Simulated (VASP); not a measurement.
# GaBiSe4 (P4/mmm) in VASP: single point with PBE

Aim: the single point of GaBiSe4 with PBE.

Everything below comes from runs of VASP 6.6.1. Logs are shortened: lines on timing, memory, paths and dates and some standing lists are left out, and cuts for length are marked.

### 1 The cell of the first run

Symmetry: P4/mmm, No. 123, tetragonal system. The conventional cell has a = 5.499 Å, b = 5.499 Å, c = 5.756 Å, α = 90.00°, β = 90.00°, γ = 90.00°. Within 3.6 Å of Ga (site symmetry 4/mmm) lie 4 Se at 2.75 Å. Within 3.6 Å of Bi (site symmetry 4/mmm) lie 4 Se at 2.75 Å. Se (site symmetry mmm) has 2 Ga at 2.75 Å and 2 Se at 2.88 Å within 3.6 Å. Se (site symmetry mmm) has 2 Bi at 2.75 Å and 2 Se at 2.88 Å within 3.6 Å.

The cell was generated, and may not be a known phase.

### 2 Single point, PBE

Input file INCAR:

```
SYSTEM = GaBiSe4
ALGO = Normal
EDIFF = 1E-6
ENCUT = 500
GGA = PE
GGA_COMPAT = .FALSE.
ISIF = 2
ISMEAR = 0
LASPH = .TRUE.
LCHARG = .FALSE.
LREAL = .FALSE.
LWAVE = .FALSE.
NBANDS = 35
NELM = 120
PREC = Accurate
SIGMA = 0.15
```

Input file KPOINTS:

```
k-points
0
G
  3 3 2
  0 0 0
```

Input file POSCAR:

```
GaBiSe4
1.0
    5.4990017204      0.0000000000      0.0000000000
    0.0000000000      5.4990017204      0.0000000000
    0.0000000000      0.0000000000      5.7559233033
Ga Bi Se
1 1 4
Direct
    0.5000000000      0.5000000000      0.0000000000
    0.0000000000      0.0000000000      0.5000000000
    0.0000000000      0.5000000000      0.0000000000
    0.5000000000      0.0000000000      0.0000000000
    0.0000000000      0.5000000000      0.5000000000
    0.5000000000      0.0000000000      0.5000000000
```

Potentials or basis: VASP PAW PBE potentials, release 64 (Ga_d, Bi_d, Se).

Started as:

```sh
$ cat potpaw_PBE.64/Ga_d/POTCAR potpaw_PBE.64/Bi_d/POTCAR potpaw_PBE.64/Se/POTCAR > POTCAR
$ mpirun -np 1 vasp_std > vasp.out
```

OUTCAR:

```text
SYSTEM = GaBiSe4
   EDIFF = 1E-6
   ENCUT = 500
   GGA = PE
   ISIF = 2
   ISMEAR = 0
   LASPH = .TRUE.
   LREAL = .FALSE.
   NELM = 120
   PREC = Accurate

 ion  position               nearest neighbor table
   1  0.500  0.500  0.000-   3 2.75   4 2.75   4 2.75   3 2.75
   2  0.000  0.000  0.500-   5 2.75   6 2.75   5 2.75   6 2.75
   3  0.000  0.500  0.000-   1 2.75   1 2.75
   4  0.500  0.000  0.000-   1 2.75   1 2.75
   5  0.000  0.500  0.500-   2 2.75   2 2.75
   6  0.500  0.000  0.500-   2 2.75   2 2.75

  LATTYP: Found a simple tetragonal cell.
 ALAT       =     5.4990017204
 C/A-ratio  =     1.0467214953

  Lattice vectors:

 A1 = (   5.4990017204,   0.0000000000,   0.0000000000)
 A2 = (   0.0000000000,   5.4990017204,   0.0000000000)
 A3 = (   0.0000000000,   0.0000000000,   5.7559233033)

Analysis of symmetry for initial positions (statically):
=====================================================================
 Subroutine PRICEL returns:
 Original cell was already a primitive cell.

 Routine SETGRP: Setting up the symmetry group for a
 simple tetragonal supercell.

 Subroutine GETGRP returns: Found 16 space group operations
 (whereof 16 operations were pure point group operations)
 out of a pool of 16 trial point group operations.

The static configuration has the point symmetry D_4h.

Analysis of symmetry for dynamics (positions and initial velocities):
=====================================================================
 Subroutine PRICEL returns:
 Original cell was already a primitive cell.

 Routine SETGRP: Setting up the symmetry group for a
 simple tetragonal supercell.

 Subroutine GETGRP returns: Found 16 space group operations
 (whereof 16 operations were pure point group operations)
 out of a pool of 16 trial point group operations.

The dynamic configuration has the point symmetry D_4h.

 Subroutine INISYM returns: Found 16 space group operations
 (whereof 16 operations are pure point group operations),
 and found     1 'primitive' translations

----------------------------------------------------------------------------------------

                                     Primitive cell

  volume of cell :     174.0535

  direct lattice vectors                    reciprocal lattice vectors
     5.499001720  0.000000000  0.000000000     0.181851189  0.000000000  0.000000000
     0.000000000  5.499001720  0.000000000     0.000000000  0.181851189  0.000000000
     0.000000000  0.000000000  5.755923303     0.000000000  0.000000000  0.173734073

  length of vectors
     5.499001720  5.499001720  5.755923303     0.181851189  0.181851189  0.173734073

  position of ions in fractional coordinates (direct lattice)
     0.500000000  0.500000000  0.000000000
     0.000000000  0.000000000  0.500000000
     0.000000000  0.500000000  0.000000000
     0.500000000  0.000000000  0.000000000
     0.000000000  0.500000000  0.500000000
     0.500000000  0.000000000  0.500000000

  ion indices of the primitive-cell ions
   primitive index   ion index
                 1           1
                 2           2
                 3           3
                 4           4
                 5           5
                 6           6

----------------------------------------------------------------------------------------

 KPOINTS: k-points

Automatic generation of k-mesh.
 Grid dimensions read from file:
 generate k-points for:    3    3    2

 Generating k-lattice:

  Cartesian coordinates                     Fractional coordinates (reciprocal lattice)
     0.060617063  0.000000000  0.000000000     0.333333333  0.000000000  0.000000000
     0.000000000  0.060617063  0.000000000     0.000000000  0.333333333  0.000000000
     0.000000000  0.000000000  0.086867037     0.000000000  0.000000000  0.500000000

  Length of vectors
     0.060617063  0.060617063  0.086867037

  Shift w.r.t. Gamma in fractional coordinates (k-lattice)
     0.000000000  0.000000000  0.000000000

 Subroutine IBZKPT returns following result:
 ===========================================

 Found      6 irreducible k-points:

 Following reciprocal coordinates:
            Coordinates               Weight
  0.000000  0.000000  0.000000      1.000000
  0.333333  0.000000  0.000000      4.000000
  0.333333  0.333333  0.000000      4.000000
  0.000000  0.000000  0.500000      1.000000
  0.333333  0.000000  0.500000      4.000000
  0.333333  0.333333  0.500000      4.000000
   k-points           NKPTS =      6   k-points in BZ     NKDIM =      6   number of bands    NBANDS=     35
   number of dos      NEDOS =    301   number of ions     NIONS =      6
   total plane-waves  NPLWV =  67200
   dimension x,y,z NGX =    40 NGY =   40 NGZ =   42
   dimension x,y,z NGXF=    80 NGYF=   80 NGZF=   84
   ions per type =               1   1   4
   NGX,Y,Z   is equivalent  to a cutoff of  12.09, 12.09, 12.13 a.u.
   NGXF,Y,Z  is equivalent  to a cutoff of  24.19, 24.19, 24.26 a.u.
 SYSTEM =  GaBiSe4
   PREC   = accura    normal or accurate (medium, high low for compatibility)
   ISTART =      0    job   : 0-new  1-cont  2-samecut
   ICHARG =      2    charge: 1-file 2-atom 10-const
   ISPIN  =      1    spin polarized calculation?
   LNONCOLLINEAR =      F non collinear calculations
   LSORBIT =      F    spin-orbit coupling
   LASPH  =      T    aspherical Exc in radial PAW
   ENCUT  =  500.0 eV  36.75 Ry    6.06 a.u.  10.03 10.03 10.49*2*pi/ulx,y,z
   NELM   =    120;   NELMIN=  2; NELMDL= -5     # of ELM steps
   EDIFF  = 0.1E-05   stopping-criterion for ELM
   LREAL  =      F    real-space projection
[... 7 lines left out ...]
   TEBEG  =    0.0;   TEEND  =   0.0 temperature during run
   PSTRESS=    0.0 pullay stress
   NELECT =      52.0000    total number of electrons
   NUPDOWN=      -1.0000    fix difference up-down
   EMIN   =  10.00;   EMAX   =-10.00  energy-range for DOS
   EFERMI =   0.00;   METHOD = LEGACY
   ISMEAR =     0;   SIGMA  =   0.15  broadening in eV -4-tet -1-fermi 0-gaus
   EFERMI_NEDOS =   21; number of points for ismear=-14 and -15
   IALGO  =     38    algorithm
   IMIX   =      4    mixing-type and parameters
     AMIX     =   0.40;   BMIX     =  1.00
     AMIX_MAG =   1.60;   BMIX_MAG =  1.00
  volume/ion in A,a.u.               =      29.01       195.76
  Fermi-wavevector in a.u.,A,eV,Ry     =   1.094414  2.068143 16.296274  1.197742
  Thomas-Fermi vector in A             =   2.230718
   LORBIT       =      0    0 simple, 1 ext, 2 COOP (PROOUT), +10 PAW based schemes
   GGA     = PE    functional components
   LHFCALC =     F    Hartree Fock is set to
   AEXX    =    0.0000 exact exchange contribution
   IVDW    =     0    specifies the selected vdW correction
   LEPSILON=     F    determine dielectric tensor
   LRPA    =     F    only Hartree local field effects (RPA)
 non-spin polarized calculation
 Gauss-broadening in eV      SIGMA  =   0.15
  energy-cutoff  :      500.00
  volume of cell :      174.05
 maximum number of plane-waves:      4432
   NGX = 21   NGY = 21   NGZ = 21

 number of electron      52.0000009 magnetization

 Free energy of the ion-electron system (eV)
  ---------------------------------------------------
  ext. energy  EPLUGINS =         0.00000000
  ---------------------------------------------------
  free energy    TOTEN  =       -19.99443384 eV

  energy without entropy =      -19.92037693  energy(sigma->0) =      -19.95740538

 E-fermi :   2.7511     XC(G=0):  -8.9601

 val. band max:        2.7262488215   @ k =   0.3333   0.0000   0.5000
 cond. band min:       2.7983603724   @ k =   0.0000   0.0000   0.0000
 fundamental gap:      0.0721115510
 Fermi energy:         2.7511255714

 k-point     1 :       0.0000    0.0000    0.0000
  band No.  band energies     occupation
      1     -20.1123      2.00000
      2     -20.0485      2.00000
      3     -20.0485      2.00000
      4     -20.0247      2.00000
      5     -19.9411      2.00000
      6     -12.3866      2.00000
[... 27 lines left out ...]
     34       8.0344      0.00000
     35       8.7321      0.00000

 k-point     2 :       0.3333    0.0000    0.0000
  band No.  band energies     occupation
      1     -20.1108      2.00000
      2     -20.0491      2.00000
      3     -20.0485      2.00000
      4     -20.0200      2.00000
      5     -19.9416      2.00000
      6     -12.3799      2.00000
[... 27 lines left out ...]
     34       8.8858      0.00000
     35       9.1435      0.00000

 k-point     3 :       0.3333    0.3333    0.0000
  band No.  band energies     occupation
      1     -20.1092      2.00000
      2     -20.0491      2.00000
      3     -20.0491      2.00000
      4     -20.0153      2.00000
      5     -19.9421      2.00000
      6     -12.3712      2.00000
[... 27 lines left out ...]
     34       7.7778      0.00000
     35       9.8776      0.00000

 k-point     4 :       0.0000    0.0000    0.5000
  band No.  band energies     occupation
      1     -20.1120      2.00000
      2     -20.0486      2.00000
      3     -20.0486      2.00000
      4     -20.0246      2.00000
      5     -19.9411      2.00000
      6     -12.3850      2.00000
[... 27 lines left out ...]
     34       9.9756      0.00000
     35      10.6315      0.00000

 k-point     5 :       0.3333    0.0000    0.5000
  band No.  band energies     occupation
      1     -20.1105      2.00000
      2     -20.0492      2.00000
      3     -20.0486      2.00000
      4     -20.0199      2.00000
      5     -19.9416      2.00000
      6     -12.3790      2.00000
[... 27 lines left out ...]
     34       9.9546      0.00000
     35      10.3491      0.00000

 k-point     6 :       0.3333    0.3333    0.5000
  band No.  band energies     occupation
      1     -20.1089      2.00000
      2     -20.0492      2.00000
      3     -20.0492      2.00000
      4     -20.0153      2.00000
      5     -19.9421      2.00000
      6     -12.3708      2.00000
[... 27 lines left out ...]
     34       7.6685      0.00000
     35      10.0149      0.00000

------------------------ aborting loop because EDIFF is reached ----------------------------------------

  FORCE on cell =-STRESS in cart. coord.  units (eV):
  Direction    XX          YY          ZZ          XY          YZ          ZX
  --------------------------------------------------------------------------------------
  -------------------------------------------------------------------------------------
  Total        0.1844851      0.1844851      0.1608839      0.0000000      0.0000000      0.0000000
  in kB        1.6982018      1.6982018      1.4809507      0.0000000      0.0000000      0.0000000
  external PRESSURE =       1.6257847 kB  Pullay stress =       0.0000000 kB

 VOLUME and BASIS-vectors are now :
 -----------------------------------------------------------------------------
  energy-cutoff  :      500.00
  volume of cell :      174.05
      direct lattice vectors                 reciprocal lattice vectors
     5.499001720  0.000000000  0.000000000     0.181851189  0.000000000  0.000000000
     0.000000000  5.499001720  0.000000000     0.000000000  0.181851189  0.000000000
     0.000000000  0.000000000  5.755923303     0.000000000  0.000000000  0.173734073

 POSITION                                       TOTAL-FORCE (eV/Angst)
 -----------------------------------------------------------------------------------
      2.74950      2.74950      0.00000         0.000000      0.000000      0.000000
      0.00000      0.00000      2.87796         0.000000      0.000000      0.000000
      0.00000      2.74950      0.00000         0.000000      0.000000      0.000000
      2.74950      0.00000      0.00000         0.000000      0.000000      0.000000
      0.00000      2.74950      2.87796         0.000000      0.000000      0.000000
      2.74950      0.00000      2.87796         0.000000      0.000000      0.000000
 -----------------------------------------------------------------------------------
    total drift:                               -0.000000      0.000000     -0.000000

  FREE ENERGIE OF THE ION-ELECTRON SYSTEM (eV)
  ---------------------------------------------------
  free  energy   TOTEN  =       -19.9944338368 eV

  energy  without entropy=      -19.9203769286  energy(sigma->0) =      -19.95740538
```

Run time: 36 s. Hardware: 1 thread of Intel Xeon 8481C, shared host; peak memory 0.26 GiB.

What came out:

| Item | Value |
| --- | --- |
| Free energy | -19.9944 eV |
| Pressure | 0.2 GPa |
| Band gap on the k mesh | zero (bands 26 and 27 overlap by 1.12 eV) |

Levels at points of the mesh, in eV from the Fermi level:
| k point | band 23 | band 24 | band 25 | band 26 | band 27 | band 28 | band 29 | band 30 |
| --- | --- | --- | --- | --- | --- | --- | --- | --- |
| (0.00, 0.00, 0.00) | -0.83 | -0.83 | 0.05 | 0.05 | 1.01 | 3.09 | 3.73 | 3.89 |
| (0.00, 0.00, 0.50) | -0.74 | -0.74 | -0.67 | -0.67 | -0.56 | -0.51 | 1.21 | 2.64 |

Caveat: the k points lie up to 0.55 Å⁻¹ apart, too coarse for converged energies and pressures of a metal; spin-orbit coupling is left out, which moves the levels of the heavy elements.

The gap in the log of VASP goes by the Fermi energy; the results here count the filled bands.